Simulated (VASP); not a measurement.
Write the native input for VASP 6.6.1 that does the following.

```
Task                   : single point
Functional             : PBEsol
Potentials or basis    : VASP PAW PBE potentials, release 64 (Si, W_sv)
Cutoff                 : 520 eV
k mesh                 : 9 × 9 × 1
Occupations            : gaussian, width 0.1 eV
Spin                   : no spin polarisation
Dipole correction      : yes
Further INCAR settings : ALGO = Normal; EDIFF = 1e-06; NBANDS = 31
```

The structure of Si2W lies in POSCAR:

```
Si2W
1.0
    3.2024995621      0.0000000000      0.0000000000
    0.0000000000      3.2024995621      0.0000000000
    0.0000000000      0.0000000000     23.4948902205
Si W
4 2
Direct
    0.0000000000      0.0000000000      0.3617807923
    0.0000000000      0.0000000000      0.4718908602
    0.5000000000      0.5000000000      0.5256715109
    0.5000000000      0.5000000000      0.6338901764
    0.5000000000      0.5000000000      0.4168358263
    0.0000000000      0.0000000000      0.5803889437
```

The input as run:

INCAR

```
ALGO = Normal ; DIPOL = 0.5 0.5 0.498
EDIFF = 1E-6 ; ENCUT = 520
GGA = PS ; IDIPOL = 3
ISIF = 2 ; ISMEAR = 0
LASPH = T ; LCHARG = F
LDIPOL = T ; LREAL = F
LWAVE = F ; NBANDS = 31
NELM = 60 ; PREC = Accurate
SIGMA = 0.1
```

KPOINTS

```
k-points
0
Gamma
  9 9 1
```

Potentials or basis: VASP PAW PBE potentials, release 64 (Si, W_sv).

Command:

```bash
$ cat potpaw_PBE.64/Si/POTCAR potpaw_PBE.64/W_sv/POTCAR > POTCAR
$ mpirun -np 1 vasp_std > vasp.out
```

Results of the run:

| Property | Result |
| --- | --- |
| Largest force | 0.227 eV/Å |
| Band gap on the k mesh | zero (bands 22 and 23 overlap by 0.90 eV) |

Caveat: the PAW data sets were made with another functional, which shifts forces and pressure a little; spin-orbit coupling is left out, which moves the levels of the heavy elements.

It took 110 s on 1 thread of AMD EPYC 9R45 96-Core Processor (Zen 5), with other jobs on the host, peak memory 0.33 GiB.
